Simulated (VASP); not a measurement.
# CdS5 (I4/m) in VASP: single point with PBE

Aim: the single point of CdS5 with PBE.

Everything below comes from runs of VASP 6.6.1. Logs are shortened: lines on timing, memory, paths and dates and some standing lists are left out, and cuts for length are marked.

### Step 1. The cell of the first run

It takes space group I4/m (No. 87, tetragonal). Conventional cell: a = 6.327 Å, b = 6.327 Å, c = 7.046 Å, α = 90.00°, β = 90.00°, γ = 90.00°. Cd (site symmetry 4/m) has 6 S at 2.67 to 3.52 Å within 3.6 Å. Within 2.7 Å of S (site symmetry m) lie 2 S at 2.06 to 2.42 Å and 1 Cd at 2.67 Å. S (site symmetry 4/m) has 4 S at 2.42 Å within 3.2 Å.

### Step 2. Single point, PBE

File INCAR:

```
SYSTEM = CdS5
  PREC = Accurate
  ENCUT = 500
  EDIFF = 1E-6
  ISMEAR = 0
  SIGMA = 0.1
  LREAL = .FALSE.
  LASPH = .TRUE.
  NELM = 120
  ALGO = Normal
  ISIF = 2
  LWAVE = .FALSE.
  LCHARG = .FALSE.
  GGA = PE
  NBANDS = 30
  GGA_COMPAT = .FALSE.
```

File KPOINTS:

```
Automatic mesh
0
G
  4 4 4
  0 0 0
```

File POSCAR:

```
CdS5
1.0
   -3.1633165064      3.1633165064      3.5230761677
    3.1633165064     -3.1633165064      3.5230761677
    3.1633165064      3.1633165064     -3.5230761677
Cd S
1 5
Direct
    0.0000000000      0.0000000000      0.0000000000
    0.8702490637      0.4019684115      0.2722174753
    0.5980315885      0.8702490637      0.4682806522
    0.1297509363      0.5980315885      0.7277825247
    0.4019684115      0.1297509363      0.5317193478
    0.5000000000      0.5000000000      0.0000000000
```

Potentials or basis: VASP PAW PBE potentials, release 64 (Cd, S).

Command:

```bash
$ cat potpaw_PBE.64/Cd/POTCAR potpaw_PBE.64/S/POTCAR > POTCAR
$ mpirun -np 1 vasp_std > vasp.out
```

OUTCAR:

```text
SYSTEM = CdS5
   PREC = Accurate
   ENCUT = 500
   EDIFF = 1E-6
   ISMEAR = 0
   LREAL = .FALSE.
   LASPH = .TRUE.
   NELM = 120
   ISIF = 2
   GGA = PE

 ion  position               nearest neighbor table
   1  0.000  0.000  0.000-   5 2.67   3 2.67   4 2.67   2 2.67
   2  0.870  0.402  0.272-   4 2.06   6 2.42   1 2.67
   3  0.598  0.870  0.468-   5 2.06   6 2.42   1 2.67
   4  0.130  0.598  0.728-   2 2.06   6 2.42   1 2.67
   5  0.402  0.130  0.532-   3 2.06   6 2.42   1 2.67
   6  0.500  0.500  0.000-   3 2.42   5 2.42   4 2.42   2 2.42

  LATTYP: Found a body centered tetragonal cell.
 ALAT       =     6.3266330128
 C/A-ratio  =     1.1137286328

  Lattice vectors:

 A1 = (  -3.1633165064,   3.1633165064,   3.5230761677)
 A2 = (   3.1633165064,  -3.1633165064,   3.5230761677)
 A3 = (   3.1633165064,   3.1633165064,  -3.5230761677)

Analysis of symmetry for initial positions (statically):
=====================================================================
 Subroutine PRICEL returns:
 Original cell was already a primitive cell.

 Routine SETGRP: Setting up the symmetry group for a
 body centered tetragonal supercell.

 Subroutine GETGRP returns: Found  8 space group operations
 (whereof  8 operations were pure point group operations)
 out of a pool of 16 trial point group operations.

The static configuration has the point symmetry C_4h.

Analysis of symmetry for dynamics (positions and initial velocities):
=====================================================================
 Subroutine PRICEL returns:
 Original cell was already a primitive cell.

 Routine SETGRP: Setting up the symmetry group for a
 body centered tetragonal supercell.

 Subroutine GETGRP returns: Found  8 space group operations
 (whereof  8 operations were pure point group operations)
 out of a pool of 16 trial point group operations.

The dynamic configuration has the point symmetry C_4h.

 Subroutine INISYM returns: Found  8 space group operations
 (whereof  8 operations are pure point group operations),
 and found     1 'primitive' translations

----------------------------------------------------------------------------------------

                                     Primitive cell

  volume of cell :     141.0157

  direct lattice vectors                    reciprocal lattice vectors
    -3.163316506  3.163316506  3.523076168     0.000000000  0.158061958  0.141921428
     3.163316506 -3.163316506  3.523076168     0.158061958  0.000000000  0.141921428
     3.163316506  3.163316506 -3.523076168     0.158061958  0.158061958  0.000000000

  length of vectors
     5.694313683  5.694313683  5.694313683     0.212427103  0.212427103  0.223533364

  position of ions in fractional coordinates (direct lattice)
     0.000000000  0.000000000  0.000000000
     0.870249064  0.401968412  0.272217475
     0.598031588  0.870249064  0.468280652
     0.129750936  0.598031588  0.727782525
     0.401968412  0.129750936  0.531719348
     0.500000000  0.500000000  0.000000000

  ion indices of the primitive-cell ions
   primitive index   ion index
                 1           1
                 2           2
                 3           3
                 4           4
                 5           5
                 6           6

----------------------------------------------------------------------------------------

 KPOINTS: Automatic mesh

Automatic generation of k-mesh.
 Grid dimensions read from file:
 generate k-points for:    4    4    4

 Generating k-lattice:

  Cartesian coordinates                     Fractional coordinates (reciprocal lattice)
     0.000000000  0.039515489  0.035480357     0.250000000  0.000000000  0.000000000
     0.039515489  0.000000000  0.035480357     0.000000000  0.250000000  0.000000000
     0.039515489  0.039515489  0.000000000     0.000000000  0.000000000  0.250000000

  Length of vectors
     0.053106776  0.053106776  0.055883341

  Shift w.r.t. Gamma in fractional coordinates (k-lattice)
     0.000000000  0.000000000  0.000000000

 Subroutine IBZKPT returns following result:
 ===========================================

 Found     14 irreducible k-points:

 Following reciprocal coordinates:
            Coordinates               Weight
  0.000000  0.000000  0.000000      1.000000
  0.250000  0.000000  0.000000      8.000000
  0.500000  0.000000  0.000000      4.000000
  0.250000  0.250000  0.000000      8.000000
  0.500000  0.250000  0.000000      8.000000
 -0.250000  0.500000  0.000000      8.000000
 -0.250000  0.250000  0.000000      4.000000
  0.500000  0.500000  0.000000      2.000000
  0.250000  0.250000  0.250000      2.000000
 -0.250000  0.250000  0.250000      4.000000
  0.500000  0.500000  0.250000      4.000000
 -0.250000  0.500000  0.250000      8.000000
 -0.250000 -0.250000  0.250000      2.000000
  0.500000  0.500000  0.500000      1.000000
   k-points           NKPTS =     14   k-points in BZ     NKDIM =     14   number of bands    NBANDS=     30
   number of dos      NEDOS =    301   number of ions     NIONS =      6
   total plane-waves  NPLWV =  74088
   dimension x,y,z NGX =    42 NGY =   42 NGZ =   42
   dimension x,y,z NGXF=    84 NGYF=   84 NGZF=   84
   ions per type =               1   5
   NGX,Y,Z   is equivalent  to a cutoff of  12.26, 12.26, 12.26 a.u.
   NGXF,Y,Z  is equivalent  to a cutoff of  24.52, 24.52, 24.52 a.u.
 SYSTEM =  CdS5
   PREC   = accura    normal or accurate (medium, high low for compatibility)
   ISTART =      0    job   : 0-new  1-cont  2-samecut
   ICHARG =      2    charge: 1-file 2-atom 10-const
   ISPIN  =      1    spin polarized calculation?
   LNONCOLLINEAR =      F non collinear calculations
   LSORBIT =      F    spin-orbit coupling
   LASPH  =      T    aspherical Exc in radial PAW
   ENCUT  =  500.0 eV  36.75 Ry    6.06 a.u.  10.38 10.38 10.38*2*pi/ulx,y,z
   NELM   =    120;   NELMIN=  2; NELMDL= -5     # of ELM steps
   EDIFF  = 0.1E-05   stopping-criterion for ELM
   LREAL  =      F    real-space projection
   EDIFFG = 0.1E-04   stopping-criterion for IOM
   NSW    =      0    number of steps for IOM
   IBRION =     -1    ionic relax: 0-MD 1-quasi-New 2-CG
   NFREE  =      0    steps in history (QN), initial steepest desc. (CG)
   ISIF   =      2    stress and relaxation
   ISYM   =      2    0-nonsym 1-usesym 2-fastsym
   POTIM  = 0.5000    time-step for ionic-motion
   TEBEG  =    0.0;   TEEND  =   0.0 temperature during run
   PSTRESS=    0.0 pullay stress
   NELECT =      42.0000    total number of electrons
   NUPDOWN=      -1.0000    fix difference up-down
   EMIN   =  10.00;   EMAX   =-10.00  energy-range for DOS
   EFERMI =   0.00;   METHOD = LEGACY
   ISMEAR =     0;   SIGMA  =   0.10  broadening in eV -4-tet -1-fermi 0-gaus
   EFERMI_NEDOS =   21; number of points for ismear=-14 and -15
   IALGO  =     38    algorithm
   IMIX   =      4    mixing-type and parameters
     AMIX     =   0.40;   BMIX     =  1.00
     AMIX_MAG =   1.60;   BMIX_MAG =  1.00
  volume/ion in A,a.u.               =      23.50       158.60
  Fermi-wavevector in a.u.,A,eV,Ry     =   1.093290  2.066019 16.262821  1.195284
  Thomas-Fermi vector in A             =   2.229573
   LORBIT       =      0    0 simple, 1 ext, 2 COOP (PROOUT), +10 PAW based schemes
   GGA     = PE    functional components
   LHFCALC =     F    Hartree Fock is set to
   AEXX    =    0.0000 exact exchange contribution
   IVDW    =     0    specifies the selected vdW correction
   LEPSILON=     F    determine dielectric tensor
   LRPA    =     F    only Hartree local field effects (RPA)
 non-spin polarized calculation
 Gauss-broadening in eV      SIGMA  =   0.10
  energy-cutoff  :      500.00
  volume of cell :      141.02
 maximum number of plane-waves:      3603
 NGX is ok and might be reduce to    42

 number of electron      42.0000000 magnetization

 Free energy of the ion-electron system (eV)
  ---------------------------------------------------
  ext. energy  EPLUGINS =         0.00000000
  ---------------------------------------------------
  free energy    TOTEN  =       -19.85118456 eV

  energy without entropy =      -19.83166899  energy(sigma->0) =      -19.84142677

 E-fermi :   3.1508     XC(G=0):  -9.0643

 val. band max:        3.1003165388   @ k =   0.2500   0.2500   0.0000
 cond. band min:       3.1609866084   @ k =   0.5000   0.0000   0.0000
 fundamental gap:      0.0606700696
 Fermi energy:         3.1508267854

 k-point     1 :       0.0000    0.0000    0.0000
  band No.  band energies     occupation
      1     -12.7687      2.00000
      2     -11.5213      2.00000
      3      -9.4835      2.00000
      4      -8.2185      2.00000
      5      -8.2185      2.00000
      6      -5.6753      2.00000
[... 22 lines left out ...]
     29       9.2145      0.00000
     30      10.3394      0.00000

 k-point     2 :       0.2500    0.0000    0.0000
  band No.  band energies     occupation
      1     -12.5978      2.00000
      2     -11.6465      2.00000
      3      -9.9450      2.00000
      4      -8.3391      2.00000
      5      -7.5579      2.00000
      6      -5.5824      2.00000
[... 22 lines left out ...]
     29       9.5182      0.00000
     30       9.9454      0.00000

 k-point     3 :       0.5000    0.0000    0.0000
  band No.  band energies     occupation
      1     -12.2895      2.00000
      2     -11.9283      2.00000
      3     -10.2182      2.00000
      4      -8.4537      2.00000
      5      -7.0166      2.00000
      6      -5.5540      2.00000
[... 22 lines left out ...]
     29       9.7474      0.00000
     30      10.1287      0.00000

 k-point     4 :       0.2500    0.2500    0.0000
  band No.  band energies     occupation
      1     -12.3747      2.00000
      2     -11.7693      2.00000
      3     -10.3810      2.00000
      4      -8.1214      2.00000
      5      -7.4167      2.00000
      6      -5.4854      2.00000
[... 22 lines left out ...]
     29       9.7583      0.00000
     30      10.1166      0.00000

 k-point     5 :       0.5000    0.2500    0.0000
  band No.  band energies     occupation
      1     -12.1645      2.00000
      2     -11.8767      2.00000
      3     -10.6981      2.00000
      4      -8.1459      2.00000
      5      -7.0535      2.00000
      6      -5.4833      2.00000
[... 22 lines left out ...]
     29       9.7090      0.00000
     30       9.8832      0.00000
[... 196 lines left out ...]
     29       9.6724      0.00000
     30      10.3796      0.00000

 k-point    12 :      -0.2500    0.5000    0.2500
  band No.  band energies     occupation
      1     -12.4179      2.00000
      2     -11.8203      2.00000
      3      -9.9502      2.00000
      4      -8.4071      2.00000
      5      -7.6286      2.00000
      6      -5.5821      2.00000
[... 22 lines left out ...]
     29       9.4488      0.00000
     30       9.7907      0.00000

 k-point    13 :      -0.2500   -0.2500    0.2500
  band No.  band energies     occupation
      1     -12.6386      2.00000
      2     -11.6464      2.00000
      3      -9.4799      2.00000
      4      -8.2919      2.00000
      5      -8.2919      2.00000
      6      -5.6704      2.00000
[... 22 lines left out ...]
     29       9.3157      0.00000
     30       9.3157      0.00000

 k-point    14 :       0.5000    0.5000    0.5000
  band No.  band energies     occupation
      1     -12.5023      2.00000
      2     -11.7647      2.00000
      3      -9.4805      2.00000
      4      -8.3634      2.00000
      5      -8.3634      2.00000
      6      -5.6647      2.00000
[... 22 lines left out ...]
     29      10.0033      0.00000
     30      10.2021      0.00000

------------------------ aborting loop because EDIFF is reached ----------------------------------------

  FORCE on cell =-STRESS in cart. coord.  units (eV):
  Direction    XX          YY          ZZ          XY          YZ          ZX
  --------------------------------------------------------------------------------------
  -------------------------------------------------------------------------------------
  Total       -0.1403189     -0.1403189      0.2459343      0.0000002      0.0000000      0.0000000
  in kB       -1.5942612     -1.5942612      2.7942308      0.0000025      0.0000000      0.0000000
  external PRESSURE =      -0.1314305 kB  Pullay stress =       0.0000000 kB

 VOLUME and BASIS-vectors are now :
 -----------------------------------------------------------------------------
  energy-cutoff  :      500.00
  volume of cell :      141.02
      direct lattice vectors                 reciprocal lattice vectors
    -3.163316506  3.163316506  3.523076168     0.000000000  0.158061958  0.141921428
     3.163316506 -3.163316506  3.523076168     0.158061958  0.000000000  0.141921428
     3.163316506  3.163316506 -3.523076168     0.158061958  0.158061958  0.000000000

 POSITION                                       TOTAL-FORCE (eV/Angst)
 -----------------------------------------------------------------------------------
      0.00000      0.00000      0.00000        -0.000000      0.000000      0.000000
     -0.62021      2.34243      3.52308         0.089368      0.078974      0.000000
      2.34243      0.62021      3.52308         0.078974     -0.089368     -0.000000
      3.78353      0.82089      0.00000        -0.089368     -0.078974     -0.000000
      0.82089      2.54311      0.00000        -0.078974      0.089368      0.000000
      0.00000      0.00000      3.52308        -0.000000      0.000000      0.000000
 -----------------------------------------------------------------------------------
    total drift:                                0.000000      0.000000     -0.000000

  FREE ENERGIE OF THE ION-ELECTRON SYSTEM (eV)
  ---------------------------------------------------
  free  energy   TOTEN  =       -19.8511845589 eV

  energy  without entropy=      -19.8316689860  energy(sigma->0) =      -19.84142677
```

Run time: 46 s. Hardware: 1 thread of Intel Xeon 8481C, shared host; peak memory 0.26 GiB.

Results:

- Free energy: -19.8512 eV
- Pressure: 0.0 GPa
- Largest force: 0.119 eV/Å
- Band gap on the k mesh: zero (bands 21 and 22 overlap by 0.74 eV)

Forces on the atoms (eV/Å):
```
Cd   0.000  0.000  0.000
S    0.089  0.079  0.000
S    0.079 -0.089  0.000
S   -0.089 -0.079  0.000
S   -0.079  0.089  0.000
S    0.000  0.000  0.000
```

Levels at points of the mesh, in eV from the Fermi level:
```
           k point  band 19  band 20  band 21  band 22  band 23  band 24
(0.00, 0.00, 0.00)    -1.18    -1.18    -0.84    -0.31    -0.31     3.16
(0.50, 0.00, 0.00)    -1.10    -0.80    -0.79     0.01     1.69     2.06
(0.50, 0.50, 0.00)    -2.23    -0.55     0.41     1.22     2.12     2.56
(0.50, 0.50, 0.50)    -0.62    -0.39    -0.39    -0.32    -0.32     3.14
```

Caveat: semilocal functionals underestimate gaps, and a narrow one can read as zero.

The gap in the log of VASP goes by the Fermi energy; the results here count the filled bands.